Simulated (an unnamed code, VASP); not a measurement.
Hg in VASP and in the unnamed code

```xyz
1
Lattice="-1.8767 1.8767 1.9168 1.8767 -1.8767 1.9168 1.8767 1.8767 -1.9168" Properties=species:S:1:pos:R:3 pbc="T T T"
Hg    0.0000    0.0000    1.9168
```

Alike in both runs: task single point; functional PBEsol; k mesh 6 × 6 × 6; occupations gaussian, width 0.1 eV; no spin polarisation.

|  | VASP | unnamed code |
| --- | --- | --- |
| version | VASP 6.6.1 | unnamed code |
| potentials or method | VASP PAW PBE potentials, release 64 (Hg) | scalar-relativistic, plane waves, PAW |
| plane-wave cutoff (eV) | 520 | 420 |
| valence electrons in the cell | 12 | 20 |

|  | VASP | unnamed code | unnamed code less VASP |
| --- | --- | --- | --- |
| gap on the k mesh at the Fermi level (eV) | none | none | - |
| pressure (GPa) | -2.9 | -3.1 | -0.18 |
| traceless stress, the component that is largest in VASP (GPa) | 0.42 | 0.41 | -0.015 |

VASP's potentials were made for PBE, not for PBEsol. A gap of «none» marks a metal or a gap that the smearing closes. VASP's potentials hold 12 valence electrons a cell and the unnamed code's 20, so a difference there can come from the potentials and not from the codes.

The k mesh is coarse, so the values compare programs but aren't converged. Spin-orbit coupling is off throughout.
